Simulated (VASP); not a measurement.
# ZrTi2Si2 (P6/mmm) in VASP: relaxation of cell and atoms with PBE

Aim: the relaxation of cell and atoms of ZrTi2Si2 with PBE.

Program: VASP 6.6.1. These are calculated values, not measurements. Logs are shortened: lines on timing, memory, paths and dates and some standing lists are left out, and cuts for length are marked.

## 1. The cell of the first run

The structure is hexagonal, space group P6/mmm (No. 191). Conventional cell: a = 3.694 Å, b = 3.694 Å, c = 6.241 Å, α = 90.00°, β = 90.00°, γ = 120.00°. Zr (site symmetry 6/mmm) has 2 Si at 1.61 Å and 6 Ti at 2.13 Å within 2.2 Å. Within 2.8 Å of Ti (site symmetry -6m2) lie 3 Ti at 2.13 Å and 3 Zr at 2.13 Å and 6 Si at 2.67 Å. Si (site symmetry 6mm) has 1 Zr at 1.61 Å within 2.1 Å.

The cell was generated, and may not be a known phase.

## 2. Relaxation of cell and atoms, PBE

The input, INCAR:

```
SYSTEM = ZrTi2Si2
  PREC = Accurate
  ENCUT = 550
  EDIFF = 1E-7
  ISMEAR = 0
  SIGMA = 0.1
  LREAL = .False.
  LASPH = .True.
  NELM = 300
  ALGO = All
  ISIF = 3
  LWAVE = .False.
  LCHARG = .False.
  GGA = PE
  IBRION = 2
  NSW = 90
  EDIFFG = -0.04
  GGA_COMPAT = .False.
  NELMIN = 4
  ISEARCH = 1
  KPAR = 4
```

The input, KPOINTS:

```
regular mesh
0
Gamma
  6 6 4
  0 0 0
```

The input, POSCAR:

```
ZrTi2Si2
1.0
    3.6940768700      0.0000000000      0.0000000000
   -1.8470384400      3.1991644100      0.0000000000
    0.0000000000      0.0000000000      6.2410706300
Zr Ti Si
1 2 2
Direct
    0.0000000000      0.0000000000      0.5000000000
    0.3333333300      0.6666666700      0.5000000000
    0.6666666700      0.3333333300      0.5000000000
    0.0000000000      0.0000000000      0.2424650700
    0.0000000000      0.0000000000      0.7575349300
```

Potentials or basis: VASP PAW PBE potentials, release 64 (Zr_sv, Ti_sv, Si).

Run with:

```bash
cat potpaw_PBE.64/Zr_sv/POTCAR potpaw_PBE.64/Ti_sv/POTCAR potpaw_PBE.64/Si/POTCAR > POTCAR
mpirun -np 4 vasp_std > vasp.out
```

OUTCAR:

```text
SYSTEM = ZrTi2Si2
   PREC = Accurate
   ENCUT = 550
   EDIFF = 1E-7
   ISMEAR = 0
   LREAL = .False.
   LASPH = .True.
   NELM = 300
   ISIF = 3
   GGA = PE
   IBRION = 2
   NSW = 90
   EDIFFG = -0.04
   NELMIN = 4

 ion  position               nearest neighbor table
   1  0.000  0.000  0.500-   4 1.61   5 1.61   2 2.13   3 2.13   2 2.13   3 2.13   3 2.13   2 2.13

   2  0.333  0.667  0.500-   3 2.13   3 2.13   1 2.13   1 2.13   1 2.13   3 2.13   4 2.67   5 2.67
                             5 2.67   4 2.67   5 2.67   4 2.67
   3  0.667  0.333  0.500-   2 2.13   2 2.13   1 2.13   1 2.13   1 2.13   2 2.13   4 2.67   5 2.67
                             4 2.67   5 2.67   4 2.67   5 2.67
   4  0.000  0.000  0.242-   1 1.61   2 2.67   3 2.67   2 2.67   3 2.67   3 2.67   2 2.67   5 3.03

   5  0.000  0.000  0.758-   1 1.61   2 2.67   3 2.67   2 2.67   3 2.67   3 2.67   2 2.67   4 3.03

 -----------------------------------------------------------------------------
|                                                                             |
|           W    W    AA    RRRRR   N    N  II  N    N   GGGG   !!!           |
|           W    W   A  A   R    R  NN   N  II  NN   N  G    G  !!!           |
|           W    W  A    A  R    R  N N  N  II  N N  N  G       !!!           |
|           W WW W  AAAAAA  RRRRR   N  N N  II  N  N N  G  GGG   !            |
|           WW  WW  A    A  R   R   N   NN  II  N   NN  G    G                |
|           W    W  A    A  R    R  N    N  II  N    N   GGGG   !!!           |
|                                                                             |
|     The distance between some ions is very small. Please check the          |
|     nearest-neighbor list in the OUTCAR file.                               |
|     I HOPE YOU KNOW WHAT YOU ARE DOING!                                     |
|                                                                             |
 -----------------------------------------------------------------------------

  LATTYP: Found a hexagonal cell.
 ALAT       =     3.6940768700
 C/A-ratio  =     1.6894804439

  Lattice vectors:

 A1 = (   3.6940768700,   0.0000000000,   0.0000000000)
 A2 = (  -1.8470384400,   3.1991644100,   0.0000000000)
 A3 = (   0.0000000000,   0.0000000000,   6.2410706300)

Analysis of symmetry for initial positions (statically):
=====================================================================
 Subroutine PRICEL returns:
 Original cell was already a primitive cell.

 Routine SETGRP: Setting up the symmetry group for a
 hexagonal supercell.

 Subroutine GETGRP returns: Found 24 space group operations
 (whereof 24 operations were pure point group operations)
 out of a pool of 24 trial point group operations.

The static configuration has the point symmetry D_6h.

Analysis of symmetry for dynamics (positions and initial velocities):
=====================================================================
 Subroutine PRICEL returns:
 Original cell was already a primitive cell.

 Routine SETGRP: Setting up the symmetry group for a
 hexagonal supercell.

 Subroutine GETGRP returns: Found 24 space group operations
 (whereof 24 operations were pure point group operations)
 out of a pool of 24 trial point group operations.

The dynamic configuration has the point symmetry D_6h.

 Subroutine INISYM returns: Found 24 space group operations
 (whereof 24 operations are pure point group operations),
 and found     1 'primitive' translations

----------------------------------------------------------------------------------------

                                     Primitive cell

  volume of cell :      73.7567

  direct lattice vectors                    reciprocal lattice vectors
     3.694076870  0.000000000  0.000000000     0.270703625  0.156290811  0.000000000
    -1.847038440  3.199164410  0.000000000     0.000000000  0.312581622  0.000000000
     0.000000000  0.000000000  6.241070630     0.000000000  0.000000000  0.160228919

  length of vectors
     3.694076870  3.694076870  6.241070630     0.312581622  0.312581622  0.160228919

  position of ions in fractional coordinates (direct lattice)
     0.000000000  0.000000000  0.500000000
     0.333333330  0.666666670  0.500000000
     0.666666670  0.333333330  0.500000000
     0.000000000  0.000000000  0.242465070
     0.000000000  0.000000000  0.757534930

  ion indices of the primitive-cell ions
   primitive index   ion index
                 1           1
                 2           2
                 3           3
                 4           4
                 5           5

----------------------------------------------------------------------------------------

 KPOINTS: regular mesh

Automatic generation of k-mesh.
 Grid dimensions read from file:
 generate k-points for:    6    6    4

 Generating k-lattice:

  Cartesian coordinates                     Fractional coordinates (reciprocal lattice)
     0.045117271  0.026048469  0.000000000     0.166666667  0.000000000  0.000000000
     0.000000000  0.052096937  0.000000000     0.000000000  0.166666667  0.000000000
     0.000000000  0.000000000  0.040057230     0.000000000  0.000000000  0.250000000

  Length of vectors
     0.052096937  0.052096937  0.040057230

  Shift w.r.t. Gamma in fractional coordinates (k-lattice)
     0.000000000  0.000000000  0.000000000

 Subroutine IBZKPT returns following result:
 ===========================================

 Found     21 irreducible k-points:

 Following reciprocal coordinates:
            Coordinates               Weight
  0.000000  0.000000  0.000000      1.000000
  0.166667 -0.000000  0.000000      6.000000
  0.333333 -0.000000  0.000000      6.000000
  0.500000 -0.000000  0.000000      3.000000
  0.166667  0.166667  0.000000      6.000000
  0.333333  0.166667  0.000000     12.000000
[... 13 lines left out ...]
  0.333333  0.166667  0.500000     12.000000
  0.333333  0.333333  0.500000      2.000000
   k-points           NKPTS =     21   k-points in BZ     NKDIM =     21   number of bands    NBANDS=     26
   number of dos      NEDOS =    301   number of ions     NIONS =      5
   total plane-waves  NPLWV =  37632
   dimension x,y,z NGX =    28 NGY =   28 NGZ =   48
   dimension x,y,z NGXF=    56 NGYF=   56 NGZF=   96
   ions per type =               1   2   2
   NGX,Y,Z   is equivalent  to a cutoff of  12.60, 12.60, 12.79 a.u.
   NGXF,Y,Z  is equivalent  to a cutoff of  25.20, 25.20, 25.57 a.u.
 SYSTEM =  ZrTi2Si2
   PREC   = accura    normal or accurate (medium, high low for compatibility)
   ISTART =      0    job   : 0-new  1-cont  2-samecut
   ICHARG =      2    charge: 1-file 2-atom 10-const
   ISPIN  =      1    spin polarized calculation?
   LNONCOLLINEAR =      F non collinear calculations
   LSORBIT =      F    spin-orbit coupling
   LASPH  =      T    aspherical Exc in radial PAW
   ENCUT  =  550.0 eV  40.42 Ry    6.36 a.u.   7.06  7.06 11.93*2*pi/ulx,y,z
   NELM   =    300;   NELMIN=  4; NELMDL= -5     # of ELM steps
   EDIFF  = 0.1E-06   stopping-criterion for ELM
   LREAL  =      F    real-space projection
   EDIFFG = -.4E-01   stopping-criterion for IOM
   NSW    =     90    number of steps for IOM
   IBRION =      2    ionic relax: 0-MD 1-quasi-New 2-CG
   NFREE  =      1    steps in history (QN), initial steepest desc. (CG)
   ISIF   =      3    stress and relaxation
   ISYM   =      2    0-nonsym 1-usesym 2-fastsym
   POTIM  = 0.5000    time-step for ionic-motion
   TEBEG  =    0.0;   TEEND  =   0.0 temperature during run
   PSTRESS=    0.0 pullay stress
   NELECT =      44.0000    total number of electrons
   NUPDOWN=      -1.0000    fix difference up-down
   EMIN   =  10.00;   EMAX   =-10.00  energy-range for DOS
   EFERMI =   0.00;   METHOD = LEGACY
   ISMEAR =     0;   SIGMA  =   0.10  broadening in eV -4-tet -1-fermi 0-gaus
   EFERMI_NEDOS =   21; number of points for ismear=-14 and -15
   IALGO  =     58    algorithm
   IMIX   =      4    mixing-type and parameters
     AMIX     =   0.40;   BMIX     =  1.00
     AMIX_MAG =   1.60;   BMIX_MAG =  1.00
  volume/ion in A,a.u.               =      14.75        99.55
  Fermi-wavevector in a.u.,A,eV,Ry     =   1.378135  2.604298 25.840959  1.899257
  Thomas-Fermi vector in A             =   2.503225
   LORBIT       =      0    0 simple, 1 ext, 2 COOP (PROOUT), +10 PAW based schemes
   GGA     = PE    functional components
   LHFCALC =     F    Hartree Fock is set to
   AEXX    =    0.0000 exact exchange contribution
   IVDW    =     0    specifies the selected vdW correction
   LEPSILON=     F    determine dielectric tensor
   LRPA    =     F    only Hartree local field effects (RPA)
 conjugate gradient relaxation of ions
 non-spin polarized calculation
 Gauss-broadening in eV      SIGMA  =   0.10
  energy-cutoff  :      550.00
  volume of cell :       73.76
 maximum number of plane-waves:      2178
   NGX = 15   NGY = 15   NGZ = 23

--------------------------------------- Ionic step        1  -------------------------------------------

 number of electron      43.9999994 magnetization

 Free energy of the ion-electron system (eV)
  ---------------------------------------------------
  ext. energy  EPLUGINS =         0.00000000
  ---------------------------------------------------
  free energy    TOTEN  =         2.65503975 eV

  energy without entropy =        2.66056097  energy(sigma->0) =        2.65780036

 E-fermi :  10.0531     XC(G=0): -11.0488

 val. band max:       10.0030068508   @ k =   0.1667  -0.0000   0.5000
 cond. band min:      10.1386991467   @ k =   0.1667   0.1667   0.5000
 fundamental gap:      0.1356922959
 Fermi energy:        10.0531107894
[... 1300 lines left out ...]
--------------------------------------- Ionic step        3  -------------------------------------------

 number of electron      43.9999979 magnetization

------------------------ aborting loop EDIFF was not reached (unconverged)  ----------------------------

  FORCE on cell =-STRESS in cart. coord.  units (eV):
  Direction    XX          YY          ZZ          XY          YZ          ZX
  --------------------------------------------------------------------------------------
  -------------------------------------------------------------------------------------
  Total       -4.4977368     -4.4977368    871.4604790      0.0000000      0.0000000      0.0000000
  in kB      -43.7932170    -43.7932169   8485.1691578      0.0000001      0.0000000      0.0000000
  external PRESSURE =    2799.1942413 kB  Pullay stress =       0.0000000 kB
[... 1255 lines left out ...]
     25       5.1571      0.00000
     26       5.9800      0.00000

[... ionic steps 4 to 39 ...]

--------------------------------------- Ionic step       40  -------------------------------------------

 number of electron      44.0000004 magnetization

------------------------ aborting loop because EDIFF is reached ----------------------------------------
[... 73 lines left out ...]
--------------------------------------- Ionic step       42  -------------------------------------------

 number of electron      44.0000003 magnetization

 Free energy of the ion-electron system (eV)
  ---------------------------------------------------
  ext. energy  EPLUGINS =         0.00000000
  ---------------------------------------------------
  free energy    TOTEN  =       -29.59797439 eV

  energy without entropy =      -29.57393031  energy(sigma->0) =      -29.58595235

 E-fermi :   3.6280     XC(G=0):  -8.5441

 val. band max:        3.6101748170   @ k =   0.5000  -0.0000   0.5000
 cond. band min:       3.6342322128   @ k =   0.0000   0.0000   0.5000
 fundamental gap:      0.0240573957
 Fermi energy:         3.6279886789
[... 639 lines left out ...]
  FREE ENERGIE OF THE ION-ELECTRON SYSTEM (eV)
  ---------------------------------------------------
  free  energy   TOTEN  =       -29.5979743896 eV

  energy  without entropy=      -29.5739290073  energy(sigma->0) =      -29.58595170

 reached required accuracy - stopping structural energy minimisation
```

Wall time 25 min (4 MPI ranks of AMD EPYC 9R45 (Zen 5), shared host); peak memory 0.23 GiB.

What came out:

```yaml
Free_energy: -29.5980 eV
Relaxed_volume: 28.87 Å³/atom
Relaxed_cell: a = 4.816 Å, b = 4.816 Å, c = 7.185 Å, α = 90.00°, β = 90.00°, γ = 120.00°
Space_group_after_relaxing_to_0.1_Å: P6/mmm (No. 191)
Pressure_after_relaxing: 0.0 GPa
Largest_force_after_relaxing: 0.021 eV/Å
Band_gap_on_the_k_mesh: zero (bands 22 and 23 overlap by 0.69 eV)
```

Forces on the atoms (eV/Å):
```
Zr   0.000  0.000  0.000
Ti   0.000  0.000  0.000
Ti   0.000  0.000  0.000
Si   0.000  0.000  0.021
Si   0.000  0.000 -0.021
```

Final structure:
```xyz
5
Lattice="4.8161 0.0000 0.0000 -2.4080 4.1708 0.0000 0.0000 0.0000 7.1851" Properties=species:S:1:pos:R:3 pbc="T T T"
Zr    0.0000    0.0000    3.5926
Ti    0.0000    2.7806    3.5926
Ti    2.4080    1.3903    3.5926
Si    0.0000    0.0000    1.1187
Si    0.0000    0.0000    6.0664
```

Caveat: the volume moved by over 15 % at a fixed basis, so the end points are rough.

The gap in the log of VASP goes by the Fermi energy; the results here count the filled bands.